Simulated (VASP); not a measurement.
# BaIr3 (Pm-3m) in VASP: relaxation of cell and atoms with PBE

Aim: the relaxation of cell and atoms of BaIr3 with PBE.

All numbers are computed with VASP 6.6.1; they aren't measurements. Logs are shortened: lines on timing, memory, paths and dates and some standing lists are left out, and cuts for length are marked.

## (1) The cell of the first run

Symmetry: Pm-3m, No. 221, cubic system. Conventional cell: a = 4.238 Å, b = 4.238 Å, c = 4.238 Å, α = 90.00°, β = 90.00°, γ = 90.00°. Ba (site symmetry m-3m) has 12 Ir at 3.00 Å within 3.9 Å. Ir (site symmetry 4/mmm) has 4 Ba at 3.00 Å and 8 Ir at 3.00 Å within 3.9 Å.

## (2) Relaxation of cell and atoms, PBE

INCAR

```
ALGO     = Normal         # electronic algorithm
EDIFF    = 1E-7           # SCF threshold, eV
EDIFFG   = -0.01          # ionic threshold
ENCUT    = 560            # plane-wave cutoff, eV
GGA      = PE             # functional
GGA_COMPAT= False        
IBRION   = 2              # ionic algorithm
ISIF     = 3              # what is computed and relaxed
ISMEAR   = 0              # smearing method
LASPH    = True           # aspherical terms in the spheres
LCHARG   = False          # write CHGCAR
LREAL    = False          # projectors in reciprocal space
LWAVE    = False          # write WAVECAR
NELM     = 120            # most SCF steps
NELMIN   = 4            
NSW      = 100            # ionic steps
PREC     = Accurate       # precision mode
SIGMA    = 0.1            # smearing width, eV
```

KPOINTS

```
k-points
0
Gamma
  12 12 12
```

POSCAR

```
BaIr3
1.0
    4.2383974027      0.0000000000      0.0000000000
    0.0000000000      4.2383974027      0.0000000000
    0.0000000000      0.0000000000      4.2383974027
Ba Ir
1 3
Direct
    0.0000000000      0.0000000000      0.0000000000
    0.0000000000      0.5000000000      0.5000000000
    0.5000000000      0.0000000000      0.5000000000
    0.5000000000      0.5000000000      0.0000000000
```

Potentials or basis: VASP PAW PBE potentials, release 64 (Ba_sv, Ir_sv_GW).

Command:

```console
$ cat potpaw_PBE.64/Ba_sv/POTCAR potpaw_PBE.64/Ir_sv_GW/POTCAR > POTCAR
$ mpirun -np 1 vasp_std > vasp.out
```

OUTCAR:

```text
EDIFF = 1E-7
   EDIFFG = -0.01
   ENCUT = 560
   GGA = PE
   IBRION = 2
   ISIF = 3
   ISMEAR = 0
   LASPH = True
   LREAL = False
   NELM = 120
   NELMIN = 4
   NSW = 100
   PREC = Accurate

 ion  position               nearest neighbor table
   1  0.000  0.000  0.000-   2 3.00   3 3.00   4 3.00   2 3.00   3 3.00   2 3.00   4 3.00   2 3.00
                             3 3.00   4 3.00   3 3.00   4 3.00
   2  0.000  0.500  0.500-   1 3.00   3 3.00   4 3.00   1 3.00   4 3.00   1 3.00   3 3.00   1 3.00
                             3 3.00   4 3.00   4 3.00   3 3.00
   3  0.500  0.000  0.500-   1 3.00   2 3.00   4 3.00   1 3.00   4 3.00   2 3.00   4 3.00   4 3.00
                             1 3.00   2 3.00   1 3.00   2 3.00
   4  0.500  0.500  0.000-   1 3.00   2 3.00   3 3.00   2 3.00   3 3.00   1 3.00   3 3.00   3 3.00
                             1 3.00   2 3.00   2 3.00   1 3.00

  LATTYP: Found a simple cubic cell.
 ALAT       =     4.2383974027

  Lattice vectors:

 A1 = (   4.2383974027,   0.0000000000,   0.0000000000)
 A2 = (   0.0000000000,   4.2383974027,   0.0000000000)
 A3 = (   0.0000000000,   0.0000000000,   4.2383974027)

Analysis of symmetry for initial positions (statically):
=====================================================================
 Subroutine PRICEL returns:
 Original cell was already a primitive cell.

 Routine SETGRP: Setting up the symmetry group for a
 simple cubic supercell.

 Subroutine GETGRP returns: Found 48 space group operations
 (whereof 48 operations were pure point group operations)
 out of a pool of 48 trial point group operations.

The static configuration has the point symmetry O_h .

Analysis of symmetry for dynamics (positions and initial velocities):
=====================================================================
 Subroutine PRICEL returns:
 Original cell was already a primitive cell.

 Routine SETGRP: Setting up the symmetry group for a
 simple cubic supercell.

 Subroutine GETGRP returns: Found 48 space group operations
 (whereof 48 operations were pure point group operations)
 out of a pool of 48 trial point group operations.

The dynamic configuration has the point symmetry O_h .

 Subroutine INISYM returns: Found 48 space group operations
 (whereof 48 operations are pure point group operations),
 and found     1 'primitive' translations

----------------------------------------------------------------------------------------

                                     Primitive cell

  volume of cell :      76.1386

  direct lattice vectors                    reciprocal lattice vectors
     4.238397403  0.000000000  0.000000000     0.235938234  0.000000000  0.000000000
     0.000000000  4.238397403  0.000000000     0.000000000  0.235938234  0.000000000
     0.000000000  0.000000000  4.238397403     0.000000000  0.000000000  0.235938234

  length of vectors
     4.238397403  4.238397403  4.238397403     0.235938234  0.235938234  0.235938234

  position of ions in fractional coordinates (direct lattice)
     0.000000000  0.000000000  0.000000000
     0.000000000  0.500000000  0.500000000
     0.500000000  0.000000000  0.500000000
     0.500000000  0.500000000  0.000000000

  ion indices of the primitive-cell ions
   primitive index   ion index
                 1           1
                 2           2
                 3           3
                 4           4

----------------------------------------------------------------------------------------

 KPOINTS: k-points

Automatic generation of k-mesh.
 Grid dimensions read from file:
 generate k-points for:   12   12   12

 Generating k-lattice:

  Cartesian coordinates                     Fractional coordinates (reciprocal lattice)
     0.019661520  0.000000000  0.000000000     0.083333333  0.000000000  0.000000000
     0.000000000  0.019661520  0.000000000     0.000000000  0.083333333  0.000000000
     0.000000000  0.000000000  0.019661520     0.000000000  0.000000000  0.083333333

  Length of vectors
     0.019661520  0.019661520  0.019661520

  Shift w.r.t. Gamma in fractional coordinates (k-lattice)
     0.000000000  0.000000000  0.000000000

 Subroutine IBZKPT returns following result:
 ===========================================

 Found     84 irreducible k-points:

 Following reciprocal coordinates:
            Coordinates               Weight
  0.000000  0.000000  0.000000      1.000000
  0.083333  0.000000  0.000000      6.000000
  0.166667  0.000000  0.000000      6.000000
  0.250000  0.000000  0.000000      6.000000
  0.333333  0.000000  0.000000      6.000000
  0.416667  0.000000  0.000000      6.000000
[... 16 lines left out ...]
  0.333333  0.333333  0.000000     12.000000
  0.416667  0.333333  0.000000     24.000000
 [... further k-points ...]
   k-points           NKPTS =     84   k-points in BZ     NKDIM =     84   number of bands    NBANDS=     36
   number of dos      NEDOS =    301   number of ions     NIONS =      4
   total plane-waves  NPLWV =  46656
   dimension x,y,z NGX =    36 NGY =   36 NGZ =   36
   dimension x,y,z NGXF=    72 NGYF=   72 NGZF=   72
   ions per type =               1   3
   NGX,Y,Z   is equivalent  to a cutoff of  14.12, 14.12, 14.12 a.u.
   NGXF,Y,Z  is equivalent  to a cutoff of  28.24, 28.24, 28.24 a.u.
 SYSTEM =  unknown system
   PREC   = accura    normal or accurate (medium, high low for compatibility)
   ISTART =      0    job   : 0-new  1-cont  2-samecut
   ICHARG =      2    charge: 1-file 2-atom 10-const
   ISPIN  =      1    spin polarized calculation?
   LNONCOLLINEAR =      F non collinear calculations
   LSORBIT =      F    spin-orbit coupling
   LASPH  =      T    aspherical Exc in radial PAW
   ENCUT  =  560.0 eV  41.16 Ry    6.42 a.u.   8.18  8.18  8.18*2*pi/ulx,y,z
   NELM   =    120;   NELMIN=  4; NELMDL= -5     # of ELM steps
   EDIFF  = 0.1E-06   stopping-criterion for ELM
   LREAL  =      F    real-space projection
   EDIFFG = -.1E-01   stopping-criterion for IOM
   NSW    =    100    number of steps for IOM
   IBRION =      2    ionic relax: 0-MD 1-quasi-New 2-CG
   NFREE  =      1    steps in history (QN), initial steepest desc. (CG)
   ISIF   =      3    stress and relaxation
   ISYM   =      2    0-nonsym 1-usesym 2-fastsym
   POTIM  = 0.5000    time-step for ionic-motion
   TEBEG  =    0.0;   TEEND  =   0.0 temperature during run
   PSTRESS=    0.0 pullay stress
   NELECT =      61.0000    total number of electrons
   NUPDOWN=      -1.0000    fix difference up-down
   EMIN   =  10.00;   EMAX   =-10.00  energy-range for DOS
   EFERMI =   0.00;   METHOD = LEGACY
   ISMEAR =     0;   SIGMA  =   0.10  broadening in eV -4-tet -1-fermi 0-gaus
   EFERMI_NEDOS =   21; number of points for ismear=-14 and -15
   IALGO  =     38    algorithm
   IMIX   =      4    mixing-type and parameters
     AMIX     =   0.40;   BMIX     =  1.00
     AMIX_MAG =   1.60;   BMIX_MAG =  1.00
  volume/ion in A,a.u.               =      19.03       128.45
  Fermi-wavevector in a.u.,A,eV,Ry     =   1.520488  2.873306 31.455103  2.311885
  Thomas-Fermi vector in A             =   2.629332
   LORBIT       =      0    0 simple, 1 ext, 2 COOP (PROOUT), +10 PAW based schemes
   GGA     = PE    functional components
   LHFCALC =     F    Hartree Fock is set to
   AEXX    =    0.0000 exact exchange contribution
   IVDW    =     0    specifies the selected vdW correction
   LEPSILON=     F    determine dielectric tensor
   LRPA    =     F    only Hartree local field effects (RPA)
 conjugate gradient relaxation of ions
 non-spin polarized calculation
 Gauss-broadening in eV      SIGMA  =   0.10
  energy-cutoff  :      560.00
  volume of cell :       76.14
 maximum number of plane-waves:      2320
 NGX is ok and might be reduce to    36

--------------------------------------- Ionic step        1  -------------------------------------------

 number of electron      61.0000000 magnetization

 Free energy of the ion-electron system (eV)
  ---------------------------------------------------
  ext. energy  EPLUGINS =         0.00000000
  ---------------------------------------------------
  free energy    TOTEN  =       -26.44997445 eV

  energy without entropy =      -26.42650745  energy(sigma->0) =      -26.43824095

------------------------ aborting loop because EDIFF is reached ----------------------------------------

  FORCE on cell =-STRESS in cart. coord.  units (eV):
  Direction    XX          YY          ZZ          XY          YZ          ZX
  --------------------------------------------------------------------------------------
  -------------------------------------------------------------------------------------
  Total        0.3797883      0.3797883      0.3797883      0.0000000      0.0000000     -0.0000000
  in kB        7.9918476      7.9918476      7.9918476      0.0000000      0.0000000     -0.0000000
  external PRESSURE =       7.9918476 kB  Pullay stress =       0.0000000 kB
[... 61 lines left out ...]
  energy  without entropy=      -26.4248094657  energy(sigma->0) =      -26.43673349

--------------------------------------- Ionic step        3  -------------------------------------------

 number of electron      61.0000000 magnetization

 Free energy of the ion-electron system (eV)
  ---------------------------------------------------
  ext. energy  EPLUGINS =         0.00000000
  ---------------------------------------------------
  free energy    TOTEN  =       -26.45100257 eV

  energy without entropy =      -26.42738819  energy(sigma->0) =      -26.43919538

 E-fermi :   7.2760     XC(G=0): -12.5278

 val. band max:        7.2756826441   @ k =   0.5000   0.3333   0.0000
 cond. band min:       7.2769388239   @ k =   0.4167   0.1667   0.0833
 fundamental gap:      0.0012561798
 Fermi energy:         7.2760232981

 k-point     1 :       0.0000    0.0000    0.0000
  band No.  band energies     occupation
      1     -84.0508      2.00000
      2     -84.0371      2.00000
      3     -84.0371      2.00000
      4     -41.0167      2.00000
      5     -41.0167      2.00000
      6     -41.0167      2.00000
[... 925 lines left out ...]
     35      11.0066      0.00000
     36      12.1208      0.00000

 [... further k-points ...]

------------------------ aborting loop because EDIFF is reached ----------------------------------------

  FORCE on cell =-STRESS in cart. coord.  units (eV):
  Direction    XX          YY          ZZ          XY          YZ          ZX
  --------------------------------------------------------------------------------------
  -------------------------------------------------------------------------------------
  Total        0.0002160      0.0002160      0.0002160      0.0000000     -0.0000000     -0.0000000
  in kB        0.0045208      0.0045208      0.0045208      0.0000000     -0.0000000     -0.0000000
  external PRESSURE =       0.0045208 kB  Pullay stress =       0.0000000 kB
[... 19 lines left out ...]
  FREE ENERGIE OF THE ION-ELECTRON SYSTEM (eV)
  ---------------------------------------------------
  free  energy   TOTEN  =       -26.4510025730 eV

  energy  without entropy=      -26.4273881892  energy(sigma->0) =      -26.43919538

 reached required accuracy - stopping structural energy minimisation
```

Run time: 4.4 min. Hardware: 1 thread of Intel Xeon 6975P-C (Granite Rapids), shared host; peak memory 0.36 GiB.

Results:

* Free energy: -26.4510 eV
* Relaxed volume: 19.14 Å³/atom
* Relaxed cell: a = 4.246 Å, b = 4.246 Å, c = 4.246 Å, α = 90.00°, β = 90.00°, γ = 90.00°
* Space group after relaxing (to 0.1 Å): Pm-3m (No. 221)
* Energy gained by relaxing: 0.3 meV/atom
* Ionic steps: 3
* Pressure after relaxing: 0.0 GPa
* Band gap on the k mesh: zero (an odd number of electrons rules out a gap without spin polarisation)

Step by step:
| step | energy change (eV) | largest force (eV/Å) | pressure (GPa) | volume (Å³) |
| --- | --- | --- | --- | --- |
| 1 | 0.0000 | 0.0000 | 0.80 | 76.14 |
| 2 | 0.0013 | 0.0000 | -1.17 | 77.19 |
| 3 | -0.0010 | 0.0000 | 0.00 | 76.55 |

Final structure:
```
CELL_PARAMETERS angstrom
4.24610 0.00000 0.00000
0.00000 4.24610 0.00000
0.00000 0.00000 4.24610
ATOMIC_POSITIONS crystal
Ba 0.00000 0.00000 0.00000
Ir 0.00000 0.50000 0.50000
Ir 0.50000 0.00000 0.50000
Ir 0.50000 0.50000 0.00000
```

Caveat: spin-orbit coupling is left out, which moves the levels of the heavy elements.
